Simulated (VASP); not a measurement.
Runs of VASP 6.6.1 on Cs. The structure is that of space group Fm-3m (No. 225), or close to it. The cells are those of the table. This isn't the form of Cs at room conditions, which is bcc.

```tsv
task	cell	gap on the mesh (eV)	pressure (GPa)
single point	a = 3.786 Å, angles 60.0°, 1 atom	none	(a)
single point	a = 5.139 Å, angles 60.0°, 1 atom	none	0.0
relaxation of cell and atoms	relaxed from a = 5.139 Å, angles 60.0°, 1 atom	none	0.0
single point	a = 3.938 Å, angles 60.0°, 1 atom	none	4.6
```

Alike in all rows: level LDA; potentials or basis VASP PAW LDA potentials, release 64 (Cs_sv); no spin polarisation; k mesh 10 × 10 × 10; cutoff (eV) 500; smearing fermi-dirac 0.1 eV.

**Question.** Estimate the missing entries.

**Answer.** (a) 5.6.

Caveats: spin-orbit coupling is left out, which moves the levels of the heavy elements; the cell stands under pressure (at least some runs).

A k mesh can miss the band edges, and the runs leave out spin-orbit coupling on Cs.

A gap of «none» marks levels without a gap at the run's occupations.

Wall times: LDA single point (3 runs), 9 to 18 s each; LDA cell relaxation, 30 s. They ran on one MPI rank of Intel Xeon (Emerald Rapids) or Intel Xeon 8481C. Launch command: `mpirun -np 1 vasp_std > vasp.out`. The times give a sense of scale, and aren't a controlled comparison. The hosts were shared with other jobs.
